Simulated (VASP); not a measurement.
A run of VASP 6.6.1 is set up as follows.

POSCAR

```
WS2
1.0
    4.3426507908      0.0000000000      0.0000000000
    0.0000000000      4.3426507908      0.0000000000
    0.0000000000      0.0000000000      6.2517458201
W S
2 4
Direct
    0.0000000000      0.0000000000      0.0000000000
    0.5000000000      0.5000000000      0.5000000000
    0.0000000000      0.5000000000      0.2030000000
    0.0000000000      0.5000000000      0.7030000000
    0.5000000000      0.0000000000      0.2970000000
    0.5000000000      0.0000000000      0.7970000000
```

INCAR.step1

```
SYSTEM = WS2
ALGO = Normal
EDIFF = 1E-5
ENCUT = 550
GGA = PE
GGA_COMPAT = .FALSE.
ISMEAR = 0
LASPH = .TRUE.
LCHARG = .FALSE.
LREAL = .FALSE.
LWAVE = .TRUE.
NBANDS = 35
NELM = 120
PREC = Accurate
SIGMA = 0.1
```

The input INCAR.step2:

```
SYSTEM = WS2
ALGO = Normal
EDIFF = 1E-6
ENCUT = 550
GGA_COMPAT = .FALSE.
ISIF = 2
ISMEAR = 0
ISTART = 1
LASPH = .TRUE.
LCHARG = .FALSE.
LMIXTAU = .TRUE.
LREAL = .FALSE.
LWAVE = .FALSE.
METAGGA = R2SCAN
NBANDS = 35
NELM = 120
PREC = Accurate
SIGMA = 0.1
```

KPOINTS

```
k-points
0
G
  4 4 4
  0 0 0
```

Potentials or basis: VASP PAW PBE potentials, release 64 (W_sv, S).

Launch:

```sh
$ cat potpaw_PBE.64/W_sv/POTCAR potpaw_PBE.64/S/POTCAR > POTCAR
$ cp INCAR.step1 INCAR
$ mpirun -np 1 vasp_std > vasp.out
$ cp INCAR.step2 INCAR
$ mpirun -np 1 vasp_std > vasp.out
```

Question: Predict the band gap on the k mesh.

Answer: Zero (bands 26 and 27 overlap by 0.76 eV).

Question: Predict the largest force.

Answer: 0.631 eV/Å.

Question: What does it give for the pressure?

Answer: -16.3 GPa.

Stress tensor (GPa, compression positive):
```
-18.03   0.00   0.00
  0.00 -18.03   0.00
  0.00   0.00 -12.78
```

Caveat: the k points lie up to 0.36 Å⁻¹ apart, too coarse for converged energies and pressures of a metal; the PAW data sets were made with another functional, which shifts forces and pressure a little; spin-orbit coupling is left out, which moves the levels of the heavy elements.

Timing: the r2SCAN single point behind this (6 atoms in its input) took 6 min of wall time on one MPI rank of virtual AMD Turin. The host was shared with other jobs.
